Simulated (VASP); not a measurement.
# LaAsRuO (P4/nmm) in VASP: further runs

LaAsRuO is run at these levels: PBE; tasks: single point.

Program: VASP 6.6.1. These are calculated values, not measurements. Logs are shortened: lines on timing, memory, paths and dates and some standing lists are left out, and cuts for length are marked.

### 1 The cell of the first run

It takes space group P4/nmm (No. 129, tetragonal). Conventional cell: a = 4.150 Å, b = 4.150 Å, c = 8.552 Å, α = 90.00°, β = 90.00°, γ = 90.00°. La (site symmetry 4mm) has 4 O at 2.39 Å within 3.2 Å. As (site symmetry 4mm) has 4 Ru at 2.44 Å within 3.2 Å. Ru (site symmetry -4m2) has 4 As at 2.44 Å and 4 Ru at 2.93 Å within 3.2 Å. Within 3.2 Å of O (site symmetry -4m2) lie 4 La at 2.39 Å and 4 O at 2.93 Å.

### 2 Single point, PBE

The input, INCAR:

```
  PREC = Accurate
  ENCUT = 600
  EDIFF = 1E-6
  ISMEAR = 0
  SIGMA = 0.1
  LREAL = F
  LASPH = T
  NELM = 200
  ALGO = Normal
  ISIF = 2
  LWAVE = F
  LCHARG = F
  GGA = PE
  NBANDS = 46
  GGA_COMPAT = F
  LMAXMIX = 6
```

The input, KPOINTS:

```
regular mesh
0
Gamma
  6 6 4
```

The input, POSCAR:

```
LaAsRuO
1.0
    4.1501628413      0.0000000000      0.0000000000
    0.0000000000      4.1501628413      0.0000000000
    0.0000000000      0.0000000000      8.5516954816
La As Ru O
2 2 2 2
Direct
    0.5000000000      0.0000000000      0.1395140751
    0.0000000000      0.5000000000      0.8604859249
    0.5000000000      0.0000000000      0.6504638815
    0.0000000000      0.5000000000      0.3495361185
    0.0000000000      0.0000000000      0.5000000000
    0.5000000000      0.5000000000      0.5000000000
    0.0000000000      0.0000000000      0.0000000000
    0.5000000000      0.5000000000      0.0000000000
```

Potentials or basis: VASP PAW PBE potentials, release 64 (La, As, Ru_pv, O).

Run with:

```bash
$ cat potpaw_PBE.64/La/POTCAR potpaw_PBE.64/As/POTCAR potpaw_PBE.64/Ru_pv/POTCAR potpaw_PBE.64/O/POTCAR > POTCAR
$ mpirun -np 1 vasp_std > vasp.out
```

OUTCAR:

```text
PREC = Accurate
   ENCUT = 600
   EDIFF = 1E-6
   ISMEAR = 0
   LREAL = F
   LASPH = T
   NELM = 200
   ISIF = 2
   GGA = PE

 ion  position               nearest neighbor table
   1  0.500  0.000  0.140-   7 2.39   8 2.39   8 2.39   7 2.39
   2  0.000  0.500  0.860-   7 2.39   8 2.39   7 2.39   8 2.39
   3  0.500  0.000  0.650-   5 2.44   6 2.44   6 2.44   5 2.44
   4  0.000  0.500  0.350-   5 2.44   6 2.44   5 2.44   6 2.44
   5  0.000  0.000  0.500-   3 2.44   4 2.44   4 2.44   3 2.44   6 2.93   6 2.93   6 2.93   6 2.93

   6  0.500  0.500  0.500-   3 2.44   4 2.44   3 2.44   4 2.44   5 2.93   5 2.93   5 2.93   5 2.93

   7  0.000  0.000  0.000-   1 2.39   2 2.39   2 2.39   1 2.39
   8  0.500  0.500  0.000-   1 2.39   2 2.39   1 2.39   2 2.39

  LATTYP: Found a simple tetragonal cell.
 ALAT       =     4.1501628413
 C/A-ratio  =     2.0605686593

  Lattice vectors:

 A1 = (   4.1501628413,   0.0000000000,   0.0000000000)
 A2 = (   0.0000000000,   4.1501628413,   0.0000000000)
 A3 = (   0.0000000000,   0.0000000000,   8.5516954816)

Analysis of symmetry for initial positions (statically):
=====================================================================
 Subroutine PRICEL returns:
 Original cell was already a primitive cell.

 Routine SETGRP: Setting up the symmetry group for a
 simple tetragonal supercell.

 Subroutine GETGRP returns: Found 16 space group operations
 (whereof  8 operations were pure point group operations)
 out of a pool of 16 trial point group operations.

The static configuration has the point symmetry D_2d.
 The point group associated with its full space group is D_4h.

Analysis of symmetry for dynamics (positions and initial velocities):
=====================================================================
 Subroutine PRICEL returns:
 Original cell was already a primitive cell.

 Routine SETGRP: Setting up the symmetry group for a
 simple tetragonal supercell.

 Subroutine GETGRP returns: Found 16 space group operations
 (whereof  8 operations were pure point group operations)
 out of a pool of 16 trial point group operations.

The dynamic configuration has the point symmetry D_2d.
 The point group associated with its full space group is D_4h.

 Subroutine INISYM returns: Found 16 space group operations
[... 111 lines left out ...]
   EDIFFG = 0.1E-04   stopping-criterion for IOM
   NSW    =      0    number of steps for IOM
   IBRION =     -1    ionic relax: 0-MD 1-quasi-New 2-CG
   NFREE  =      0    steps in history (QN), initial steepest desc. (CG)
   ISIF   =      2    stress and relaxation
   ISYM   =      2    0-nonsym 1-usesym 2-fastsym
   POTIM  = 0.5000    time-step for ionic-motion
   TEBEG  =    0.0;   TEEND  =   0.0 temperature during run
   PSTRESS=    0.0 pullay stress
   NELECT =      72.0000    total number of electrons
   NUPDOWN=      -1.0000    fix difference up-down
   EMIN   =  10.00;   EMAX   =-10.00  energy-range for DOS
   EFERMI =   0.00;   METHOD = LEGACY
   ISMEAR =     0;   SIGMA  =   0.10  broadening in eV -4-tet -1-fermi 0-gaus
   EFERMI_NEDOS =   21; number of points for ismear=-14 and -15
   IALGO  =     38    algorithm
   IMIX   =      4    mixing-type and parameters
     AMIX     =   0.40;   BMIX     =  1.00
     AMIX_MAG =   1.60;   BMIX_MAG =  1.00
  volume/ion in A,a.u.               =      18.41       124.25
  Fermi-wavevector in a.u.,A,eV,Ry     =   1.289609  2.437008 22.627743  1.663092
  Thomas-Fermi vector in A             =   2.421492
   LORBIT       =      0    0 simple, 1 ext, 2 COOP (PROOUT), +10 PAW based schemes
   GGA     = PE    functional components
   LHFCALC =     F    Hartree Fock is set to
   AEXX    =    0.0000 exact exchange contribution
   IVDW    =     0    specifies the selected vdW correction
   LEPSILON=     F    determine dielectric tensor
   LRPA    =     F    only Hartree local field effects (RPA)
 non-spin polarized calculation
 Gauss-broadening in eV      SIGMA  =   0.10
  energy-cutoff  :      600.00
  volume of cell :      147.29
 maximum number of plane-waves:      4944
 NGX is ok and might be reduce to    36
   NGX = 17   NGY = 17   NGZ = 35

 number of electron      72.0000005 magnetization

 Free energy of the ion-electron system (eV)
  ---------------------------------------------------
  ext. energy  EPLUGINS =         0.00000000
  ---------------------------------------------------
  free energy    TOTEN  =       -62.84576243 eV

  energy without entropy =      -62.83578630  energy(sigma->0) =      -62.84077437

 E-fermi :   8.0964     XC(G=0): -10.9065

 val. band max:        8.0029010163   @ k =   0.1667   0.0000   0.5000
 cond. band min:       8.1199412558   @ k =   0.0000   0.0000   0.5000
 fundamental gap:      0.1170402394
 Fermi energy:         8.0964286686

 k-point     1 :       0.0000    0.0000    0.0000
  band No.  band energies     occupation
      1     -34.2870      2.00000
      2     -34.2870      2.00000
      3     -34.0691      2.00000
      4     -34.0691      2.00000
      5     -33.9984      2.00000
      6     -33.9410      2.00000
[... 1165 lines left out ...]
     45      10.9364      0.00000
     46      10.9497      0.00000

 [... further k-points ...]

------------------------ aborting loop because EDIFF is reached ----------------------------------------

  FORCE on cell =-STRESS in cart. coord.  units (eV):
  Direction    XX          YY          ZZ          XY          YZ          ZX
  --------------------------------------------------------------------------------------
  -------------------------------------------------------------------------------------
  Total       -0.1672289     -0.1672289     -0.0455763      0.0000000      0.0000000      0.0000000
  in kB       -1.8190281     -1.8190281     -0.4957555      0.0000000      0.0000000      0.0000000
  external PRESSURE =      -1.3779372 kB  Pullay stress =       0.0000000 kB

 VOLUME and BASIS-vectors are now :
 -----------------------------------------------------------------------------
  energy-cutoff  :      600.00
  volume of cell :      147.29
      direct lattice vectors                 reciprocal lattice vectors
     4.150162841  0.000000000  0.000000000     0.240954401  0.000000000  0.000000000
     0.000000000  4.150162841  0.000000000     0.000000000  0.240954401  0.000000000
     0.000000000  0.000000000  8.551695482     0.000000000  0.000000000  0.116935876

 POSITION                                       TOTAL-FORCE (eV/Angst)
 -----------------------------------------------------------------------------------
      2.07508      0.00000      1.19308        -0.000000     -0.000000     -0.010930
      0.00000      2.07508      7.35861         0.000000     -0.000000      0.010930
      2.07508      0.00000      5.56257         0.000000     -0.000000      0.023159
      0.00000      2.07508      2.98913         0.000000     -0.000000     -0.023159
      0.00000      0.00000      4.27585        -0.000000     -0.000000     -0.000000
      2.07508      2.07508      4.27585         0.000000      0.000000     -0.000000
      0.00000      0.00000      0.00000         0.000000      0.000000     -0.000000
      2.07508      2.07508      0.00000         0.000000     -0.000000     -0.000000
 -----------------------------------------------------------------------------------
    total drift:                                0.000000      0.000000      0.000000

  FREE ENERGIE OF THE ION-ELECTRON SYSTEM (eV)
  ---------------------------------------------------
  free  energy   TOTEN  =       -62.8457624320 eV

  energy  without entropy=      -62.8357863020  energy(sigma->0) =      -62.84077437
```

OSZICAR:

```text
N       E                     dE             d eps       ncg     rms          rms(c)
DAV:   1     0.990919161047E+03    0.99092E+03   -0.33372E+04  2988   0.251E+03
DAV:   2     0.152898942053E+03   -0.83802E+03   -0.79790E+03  3038   0.515E+02
DAV:   3    -0.351554691428E+02   -0.18805E+03   -0.18130E+03  4084   0.234E+02
DAV:   4    -0.655376745297E+02   -0.30382E+02   -0.28900E+02  4946   0.755E+01
DAV:   5    -0.689083341372E+02   -0.33707E+01   -0.32348E+01  5176   0.238E+01    0.216E+01
DAV:   6    -0.637301711791E+02    0.51782E+01   -0.70392E+01  4312   0.366E+01    0.102E+01
DAV:   7    -0.628908075216E+02    0.83936E+00   -0.17342E+01  4840   0.257E+01    0.748E+00
DAV:   8    -0.628685057339E+02    0.22302E-01   -0.24799E+00  4544   0.917E+00    0.307E+00
DAV:   9    -0.628401017134E+02    0.28404E-01   -0.28934E-01  4928   0.320E+00    0.671E-01
DAV:  10    -0.628447281145E+02   -0.46264E-02   -0.47645E-02  4872   0.110E+00    0.274E-01
DAV:  11    -0.628456108754E+02   -0.88276E-03   -0.98442E-03  4960   0.550E-01    0.982E-02
DAV:  12    -0.628457745195E+02   -0.16364E-03   -0.17377E-03  4320   0.226E-01    0.605E-02
DAV:  13    -0.628457636625E+02    0.10857E-04   -0.66127E-04  4800   0.130E-01    0.200E-02
DAV:  14    -0.628457613335E+02    0.23290E-05   -0.71247E-05  4416   0.555E-02    0.993E-03
DAV:  15    -0.628457627711E+02   -0.14377E-05   -0.26657E-05  4016   0.242E-02    0.463E-03
DAV:  16    -0.628457624320E+02    0.33914E-06   -0.47164E-06  3240   0.150E-02
   1 F= -.62845762E+02 E0= -.62840774E+02  d E =-.997613E-02
```

stdout:

```text
POSCAR found type information on POSCAR LaAsRuO
 POSCAR found :  4 types and       8 ions
 scaLAPACK will be used
 LDA part: xc-table for (Slater+PW92), standard interpolation
 POSCAR, INCAR and KPOINTS ok, starting setup
 FFT: planning ... GRIDC
 FFT: planning ... GRID_SOFT
 FFT: planning ... GRID
 WAVECAR not read
 entering main loop
```

It took 5.6 min on 1 thread of Intel Xeon Platinum 8259CL at 2.50GHz (Skylake/Cascade Lake), shared host; peak memory 0.45 GiB.

Results:

| Quantity | Value |
| --- | --- |
| Free energy | -62.8458 eV |
| Pressure | -0.1 GPa |
| Largest force | 0.023 eV/Å |
| Band gap on the k mesh | zero (bands 36 and 37 overlap by 0.72 eV) |

Forces in eV/Å, atoms in the order of the input:
```
La   0.000  0.000 -0.011
La   0.000  0.000  0.011
As   0.000  0.000  0.023
As   0.000  0.000 -0.023
Ru   0.000  0.000  0.000
Ru   0.000  0.000  0.000
O    0.000  0.000  0.000
O    0.000  0.000  0.000
```

Stress tensor (GPa, compression positive):
```
-0.18  0.00  0.00
 0.00 -0.18  0.00
 0.00  0.00 -0.05
```

Caveat: spin-orbit coupling is left out, which moves the levels of the heavy elements.

### 3 Single point, PBE

The input, INCAR:

```
PREC = Accurate ; ENCUT = 600
EDIFF = 1E-6 ; ISMEAR = 1
SIGMA = 0.2 ; LREAL = False
LASPH = True ; NELM = 200
ALGO = Normal ; ISIF = 2
LWAVE = False ; LCHARG = False
GGA = PE ; NBANDS = 46
GGA_COMPAT = False ; LMAXMIX = 6
```

The input, KPOINTS:

```
regular mesh
0
Gamma
  8 8 4
```

The input, POSCAR:

```
LaAsRuO
1.0
    4.1404273746      0.0000000000      0.0000000000
    0.0000000000      4.1404273746      0.0000000000
    0.0000000000      0.0000000000      8.5913348373
La As Ru O
2 2 2 2
Direct
    0.5000000000      0.0000000000      0.1394842010
    0.0000000000      0.5000000000      0.8605157990
    0.5000000000      0.0000000000      0.6509665680
    0.0000000000      0.5000000000      0.3490334320
    0.0000000000      0.0000000000      0.5000000000
    0.5000000000      0.5000000000      0.5000000000
    0.0000000000      0.0000000000      0.0000000000
    0.5000000000      0.5000000000      0.0000000000
```

Potentials or basis: VASP PAW PBE potentials, release 64 (La, As, Ru_pv, O).

Run with:

```bash
$ cat potpaw_PBE.64/La/POTCAR potpaw_PBE.64/As/POTCAR potpaw_PBE.64/Ru_pv/POTCAR potpaw_PBE.64/O/POTCAR > POTCAR
$ mpirun -np 1 vasp_std > vasp.out
```

It took 7.4 min on 1 thread of Intel Xeon Platinum 8259CL at 2.50GHz (Skylake/Cascade Lake), shared host; peak memory 0.55 GiB.

It converged, with:

```
Free energy            : -62.8328 eV
Pressure               : -0.1 GPa
Largest force          : 0.032 eV/Å
Band gap on the k mesh : zero (bands 36 and 37 overlap by 0.72 eV)
```

Forces in eV/Å, atoms in the order of the input:
```
La   0.000  0.000 -0.021
La   0.000  0.000  0.021
As   0.000  0.000  0.032
As   0.000  0.000 -0.032
Ru   0.000  0.000  0.000
Ru   0.000  0.000  0.000
O    0.000  0.000  0.000
O    0.000  0.000  0.000
```

Levels at points of the mesh, in eV from the Fermi level:
| k point | band 32 | band 33 | band 34 | band 35 | band 36 | band 37 | band 38 | band 39 | band 40 | band 41 |
| --- | --- | --- | --- | --- | --- | --- | --- | --- | --- | --- |
| (0.00, 0.00, 0.00) | -1.10 | -0.25 | 0.11 | 0.34 | 0.34 | 1.29 | 1.46 | 2.28 | 2.46 | 2.57 |
| (0.50, 0.00, 0.00) | -1.79 | -1.53 | -1.53 | -0.82 | -0.82 | 1.49 | 1.49 | 1.71 | 1.71 | 2.61 |
| (0.50, 0.50, 0.00) | -2.15 | -1.92 | -1.92 | -0.67 | -0.67 | -0.37 | -0.37 | 1.68 | 1.68 | 2.67 |
| (0.00, 0.00, 0.50) | -0.94 | -0.12 | 0.11 | 0.35 | 0.35 | 0.97 | 1.46 | 1.79 | 2.57 | 2.62 |
| (0.50, 0.00, 0.50) | -1.81 | -1.51 | -1.51 | -0.91 | -0.91 | 1.67 | 1.67 | 1.84 | 1.84 | 2.69 |
| (0.50, 0.50, 0.50) | -2.21 | -1.84 | -1.84 | -0.67 | -0.67 | -0.37 | -0.37 | 1.68 | 1.68 | 2.68 |

Caveat: spin-orbit coupling is left out, which moves the levels of the heavy elements.

The gap in the log of VASP goes by the Fermi energy; the results here count the filled bands.